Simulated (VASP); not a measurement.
# Al16Cl in VASP: single point with LDA

Aim: the single point of Al16Cl with LDA.

Program: VASP 6.6.1. These are calculated values, not measurements. Logs are shortened: lines on timing, memory, paths and dates and some standing lists are left out, and cuts for length are marked.

### 1 The cell of the first run

The cell holds a slab with vacuum, 17 atoms: a = 5.728 Å, b = 5.728 Å, c = 18.075 Å, α = 90.00°, β = 90.00°, γ = 90.00°.

### 2 Single point, LDA

The input, INCAR:

```
SYSTEM = Al16Cl
ALGO = Normal ; EDIFF = 1E-6
ENCUT = 400 ; GGA = CA
GGA_COMPAT = .FALSE. ; ISIF = 2
ISMEAR = 0 ; LASPH = .TRUE.
LCHARG = .FALSE. ; LREAL = .FALSE.
LWAVE = .FALSE. ; NBANDS = 42
NELM = 120 ; NELMDL = -8
PREC = Accurate ; SIGMA = 0.15
```

The input, KPOINTS:

```
k-points
0
G
  3 3 1
  0 0 0
```

The input, POSCAR:

```
Al16Cl
1.0
    5.7275650000      0.0000000000      0.0000000000
    0.0000000000      5.7275650000      0.0000000000
    0.0000000000      0.0000000000     18.0750000000
Al Cl
16 1
Direct
    0.2499999564      0.2499999564      0.0553249793
    0.7500000436      0.2499999564      0.0553249793
    0.2499999564      0.7500000436      0.0553249793
    0.7500000436      0.7500000436      0.0553249793
   -0.0010416294     -0.0048105958      0.1619435131
    0.5002288058     -0.0054543248      0.1614695436
   -0.0011037849      0.5013430664      0.1637799170
    0.5000873844      0.5007974593      0.1627773167
    0.2500111304      0.2447930316      0.2721306777
    0.7469172327      0.2462269743      0.2730709820
    0.2446985761      0.7509259170      0.2765226003
    0.7498753833      0.7507576082      0.2770845920
   -0.0023666253     -0.0021445414      0.3826924481
    0.4954821115      0.0066284713      0.3817892669
   -0.0008001655      0.4836868722      0.3797611065
    0.4957247975      0.4930432042      0.3775305671
   -0.0233106041      0.6293931191      0.4919950207
```

Potentials or basis: VASP PAW LDA potentials, release 64 (Al, Cl).

Started as:

```bash
cat potpaw_LDA.64/Al/POTCAR potpaw_LDA.64/Cl/POTCAR > POTCAR
mpirun -np 1 vasp_std > vasp.out
```

OUTCAR:

```text
SYSTEM = Al16Cl
   EDIFF = 1E-6
   ENCUT = 400
   GGA = CA
   ISIF = 2
   ISMEAR = 0
   LASPH = .TRUE.
   LREAL = .FALSE.
   NELM = 120
   NELMDL = -8
   PREC = Accurate

 ion  position               nearest neighbor table
   1  0.250  0.250  0.055-   6 2.81   8 2.81   5 2.81   7 2.83   2 2.86   3 2.86   2 2.86   3 2.86

   2  0.750  0.250  0.055-   6 2.81   5 2.81   8 2.81   7 2.82   1 2.86   4 2.86   4 2.86   1 2.86

   3  0.250  0.750  0.055-   6 2.77   5 2.78   8 2.80   7 2.82   1 2.86   4 2.86   4 2.86   1 2.86
[... 23 lines left out ...]
  15  0.999  0.484  0.380-  17 2.20  10 2.77   9 2.78  13 2.78  11 2.79  12 2.80  16 2.84  16 2.88
                            13 2.95
  16  0.496  0.493  0.378-  11 2.75  12 2.76   9 2.76  10 2.76  14 2.79  15 2.84  15 2.88  14 2.94

  17  0.977  0.629  0.492-  15 2.20  13 2.89

  LATTYP: Found a simple tetragonal cell.
 ALAT       =     5.7275650000
 C/A-ratio  =     3.1557913354

  Lattice vectors:

 A1 = (   5.7275650000,   0.0000000000,   0.0000000000)
 A2 = (   0.0000000000,   5.7275650000,   0.0000000000)
 A3 = (   0.0000000000,   0.0000000000,  18.0750000000)

Analysis of symmetry for initial positions (statically):
=====================================================================
 Subroutine PRICEL returns:
 Original cell was already a primitive cell.

 Routine SETGRP: Setting up the symmetry group for a
 simple tetragonal supercell.

 Subroutine GETGRP returns: Found  1 space group operations
 (whereof  1 operations were pure point group operations)
 out of a pool of 16 trial point group operations.

The static configuration has the point symmetry C_1 .

Analysis of symmetry for dynamics (positions and initial velocities):
=====================================================================
 Subroutine PRICEL returns:
 Original cell was already a primitive cell.

 Routine SETGRP: Setting up the symmetry group for a
 simple tetragonal supercell.

 Subroutine GETGRP returns: Found  1 space group operations
 (whereof  1 operations were pure point group operations)
 out of a pool of 16 trial point group operations.

The dynamic configuration has the point symmetry C_1 .

 Subroutine INISYM returns: Found  1 space group operations
 (whereof  1 operations are pure point group operations),
 and found     1 'primitive' translations

----------------------------------------------------------------------------------------

                                     Primitive cell

  volume of cell :     592.9504

  direct lattice vectors                    reciprocal lattice vectors
     5.727565000  0.000000000  0.000000000     0.174594265  0.000000000  0.000000000
     0.000000000  5.727565000  0.000000000     0.000000000  0.174594265  0.000000000
     0.000000000  0.000000000 18.075000000     0.000000000  0.000000000  0.055325035

  length of vectors
     5.727565000  5.727565000 18.075000000     0.174594265  0.174594265  0.055325035

  position of ions in fractional coordinates (direct lattice)
     0.249999956  0.249999956  0.055324979
     0.750000044  0.249999956  0.055324979
     0.249999956  0.750000044  0.055324979
     0.750000044  0.750000044  0.055324979
     0.998958371  0.995189404  0.161943513
     0.500228806  0.994545675  0.161469544
[... 9 lines left out ...]
     0.495724798  0.493043204  0.377530567
     0.976689396  0.629393119  0.491995021

  ion indices of the primitive-cell ions
   primitive index   ion index
                 1           1
                 2           2
                 3           3
                 4           4
                 5           5
                 6           6
[... 9 lines left out ...]
                16          16
                17          17

----------------------------------------------------------------------------------------

 KPOINTS: k-points

Automatic generation of k-mesh.
 Grid dimensions read from file:
 generate k-points for:    3    3    1

 Generating k-lattice:

  Cartesian coordinates                     Fractional coordinates (reciprocal lattice)
     0.058198088  0.000000000  0.000000000     0.333333333  0.000000000  0.000000000
     0.000000000  0.058198088  0.000000000     0.000000000  0.333333333  0.000000000
     0.000000000  0.000000000  0.055325035     0.000000000  0.000000000  1.000000000

  Length of vectors
     0.058198088  0.058198088  0.055325035

  Shift w.r.t. Gamma in fractional coordinates (k-lattice)
     0.000000000  0.000000000  0.000000000

 Subroutine IBZKPT returns following result:
 ===========================================

 Found      5 irreducible k-points:

 Following reciprocal coordinates:
            Coordinates               Weight
  0.000000  0.000000  0.000000      1.000000
  0.333333  0.000000  0.000000      2.000000
  0.000000  0.333333  0.000000      2.000000
  0.333333  0.333333  0.000000      2.000000
 -0.333333  0.333333  0.000000      2.000000
   k-points           NKPTS =      5   k-points in BZ     NKDIM =      5   number of bands    NBANDS=     42
   number of dos      NEDOS =    301   number of ions     NIONS =     17
   total plane-waves  NPLWV = 192000
   dimension x,y,z NGX =    40 NGY =   40 NGZ =  120
   dimension x,y,z NGXF=    80 NGYF=   80 NGZF=  240
   ions per type =              16   1
   NGX,Y,Z   is equivalent  to a cutoff of  11.61, 11.61, 11.04 a.u.
   NGXF,Y,Z  is equivalent  to a cutoff of  23.22, 23.22, 22.07 a.u.
 SYSTEM =  Al16Cl
   PREC   = accura    normal or accurate (medium, high low for compatibility)
   ISTART =      0    job   : 0-new  1-cont  2-samecut
   ICHARG =      2    charge: 1-file 2-atom 10-const
   ISPIN  =      1    spin polarized calculation?
   LNONCOLLINEAR =      F non collinear calculations
   LSORBIT =      F    spin-orbit coupling
   LASPH  =      T    aspherical Exc in radial PAW
   ENCUT  =  400.0 eV  29.40 Ry    5.42 a.u.   9.34  9.34 29.48*2*pi/ulx,y,z
   NELM   =    120;   NELMIN=  2; NELMDL= -8     # of ELM steps
   EDIFF  = 0.1E-05   stopping-criterion for ELM
   LREAL  =      F    real-space projection
   EDIFFG = 0.1E-04   stopping-criterion for IOM
   NSW    =      0    number of steps for IOM
   IBRION =     -1    ionic relax: 0-MD 1-quasi-New 2-CG
   NFREE  =      0    steps in history (QN), initial steepest desc. (CG)
   ISIF   =      2    stress and relaxation
   ISYM   =      2    0-nonsym 1-usesym 2-fastsym
   POTIM  = 0.5000    time-step for ionic-motion
   TEBEG  =    0.0;   TEEND  =   0.0 temperature during run
   PSTRESS=    0.0 pullay stress
   NELECT =      55.0000    total number of electrons
   NUPDOWN=      -1.0000    fix difference up-down
   EMIN   =  10.00;   EMAX   =-10.00  energy-range for DOS
   EFERMI =   0.00;   METHOD = LEGACY
   ISMEAR =     0;   SIGMA  =   0.15  broadening in eV -4-tet -1-fermi 0-gaus
   EFERMI_NEDOS =   21; number of points for ismear=-14 and -15
   IALGO  =     38    algorithm
   IMIX   =      4    mixing-type and parameters
     AMIX     =   0.40;   BMIX     =  1.00
     AMIX_MAG =   1.60;   BMIX_MAG =  1.00
  volume/ion in A,a.u.               =      34.88       235.38
  Fermi-wavevector in a.u.,A,eV,Ry     =   0.741065  1.400410  7.472010  0.549177
  Thomas-Fermi vector in A             =   1.835617
   LORBIT       =      0    0 simple, 1 ext, 2 COOP (PROOUT), +10 PAW based schemes
   GGA     = CA    functional components
   LHFCALC =     F    Hartree Fock is set to
   AEXX    =    0.0000 exact exchange contribution
   IVDW    =     0    specifies the selected vdW correction
   LEPSILON=     F    determine dielectric tensor
   LRPA    =     F    only Hartree local field effects (RPA)
 non-spin polarized calculation
 Gauss-broadening in eV      SIGMA  =   0.15
  energy-cutoff  :      400.00
  volume of cell :      592.95
 maximum number of plane-waves:     10783
 NGX is ok and might be reduce to    40

 number of electron      55.0000003 magnetization

 Free energy of the ion-electron system (eV)
  ---------------------------------------------------
  ext. energy  EPLUGINS =         0.00000000
  ---------------------------------------------------
  free energy    TOTEN  =       -67.14087706 eV

  energy without entropy =      -67.08336044  energy(sigma->0) =      -67.11211875

 E-fermi :   1.3074     XC(G=0):  -5.9690

 val. band max:        1.2913340549   @ k =   0.0000   0.0000   0.0000
 cond. band min:       1.3079939421   @ k =   0.0000   0.0000   0.0000
 fundamental gap:      0.0166598872
 Fermi energy:         1.3074144052

 k-point     1 :       0.0000    0.0000    0.0000
  band No.  band energies     occupation
      1     -14.6605      2.00000
      2      -9.5088      2.00000
      3      -8.1506      2.00000
      4      -5.8679      2.00000
      5      -5.1747      2.00000
      6      -5.1471      2.00000
[... 31 lines left out ...]
     38       3.5736      0.00000
     39       3.7223      0.00000

 k-point     2 :       0.3333    0.0000    0.0000
  band No.  band energies     occupation
      1     -14.6577      2.00000
      2      -9.0137      2.00000
      3      -7.6674      2.00000
      4      -7.5374      2.00000
      5      -6.2307      2.00000
      6      -5.4232      2.00000
[... 31 lines left out ...]
     38       3.6969      0.00000
     39       3.9143      0.00000

 k-point     3 :       0.0000    0.3333    0.0000
  band No.  band energies     occupation
      1     -14.6570      2.00000
      2      -9.0143      2.00000
      3      -7.6762      2.00000
      4      -7.5309      2.00000
      5      -6.2364      2.00000
      6      -5.4334      2.00000
[... 31 lines left out ...]
     38       3.7359      0.00000
     39       3.9038      0.00000

 k-point     4 :       0.3333    0.3333    0.0000
  band No.  band energies     occupation
      1     -14.6544      2.00000
      2      -8.5208      2.00000
      3      -7.1944      2.00000
      4      -7.0678      2.00000
      5      -7.0254      2.00000
      6      -5.7925      2.00000
[... 31 lines left out ...]
     38       3.7546      0.00000
     39       4.3292      0.00000

 k-point     5 :      -0.3333    0.3333    0.0000
  band No.  band energies     occupation
      1     -14.6544      2.00000
      2      -8.5208      2.00000
      3      -7.1947      2.00000
      4      -7.0635      2.00000
      5      -7.0294      2.00000
      6      -5.7928      2.00000
[... 31 lines left out ...]
     38       3.7357      0.00000
     39       4.3197      0.00000
 [bands above 39 left out]

------------------------ aborting loop because EDIFF is reached ----------------------------------------

  FORCE on cell =-STRESS in cart. coord.  units (eV):
  Direction    XX          YY          ZZ          XY          YZ          ZX
  --------------------------------------------------------------------------------------
  -------------------------------------------------------------------------------------
  Total       -7.9009721     -7.8453131     -0.1249313      0.0019094      0.7915141      0.0626450
  in kB      -21.3487647    -21.1983717     -0.3375698      0.0051592      2.1387049      0.1692695
  external PRESSURE =     -14.2949021 kB  Pullay stress =       0.0000000 kB

 VOLUME and BASIS-vectors are now :
 -----------------------------------------------------------------------------
  energy-cutoff  :      400.00
  volume of cell :      592.95
      direct lattice vectors                 reciprocal lattice vectors
     5.727565000  0.000000000  0.000000000     0.174594265  0.000000000  0.000000000
     0.000000000  5.727565000  0.000000000     0.000000000  0.174594265  0.000000000
     0.000000000  0.000000000 18.075000000     0.000000000  0.000000000  0.055325035

 POSITION                                       TOTAL-FORCE (eV/Angst)
 -----------------------------------------------------------------------------------
      1.43189      1.43189      1.00000        -0.041589      0.027723      0.013896
      4.29567      1.43189      1.00000         0.039033      0.024649      0.012187
      1.43189      4.29567      1.00000        -0.036657     -0.066128     -0.011161
      4.29567      4.29567      1.00000         0.037690     -0.066521     -0.025712
      5.72160      5.70001      2.92713        -0.000098     -0.005550      0.003956
      2.86509      5.69633      2.91856        -0.000254     -0.006825      0.012821
[... 9 lines left out ...]
      2.83930      2.82394      6.82387        -0.003023     -0.006621     -0.002507
      5.59405      3.60489      8.89281         0.019644      0.122026     -0.044161
 -----------------------------------------------------------------------------------
    total drift:                                0.000357      0.000469     -0.000302

  FREE ENERGIE OF THE ION-ELECTRON SYSTEM (eV)
  ---------------------------------------------------
  free  energy   TOTEN  =       -67.1408770636 eV

  energy  without entropy=      -67.0833604413  energy(sigma->0) =      -67.11211875
```

Wall time 3.5 min (1 thread of Intel Xeon 8481C, shared host); peak memory 0.36 GiB.

What came out:

```yaml
Free_energy: -67.1409 eV
Largest_force: 0.131 eV/Å
Band_gap_on_the_k_mesh: zero (an odd number of electrons rules out a gap without spin polarisation)
```

Forces in eV/Å, atoms in the order of the input:
```
Al  -0.042  0.028  0.014
Al   0.039  0.025  0.012
Al  -0.037 -0.066 -0.011
Al   0.038 -0.067 -0.026
Al   0.000 -0.006  0.004
Al   0.000 -0.007  0.013
Al   0.000  0.000  0.000
Al  -0.001  0.001  0.007
Al  -0.004 -0.004 -0.015
Al   0.003 -0.004 -0.014
Al  -0.009 -0.005  0.006
Al   0.004 -0.003  0.004
Al  -0.003  0.006  0.014
Al  -0.001  0.002  0.002
Al  -0.003 -0.015  0.036
Al  -0.003 -0.007 -0.003
Cl   0.020  0.122 -0.044
```

Caveat: the k points lie up to 0.37 Å⁻¹ apart, too coarse for converged energies and pressures of a metal; there is no dipole correction, which matters where the two faces differ.
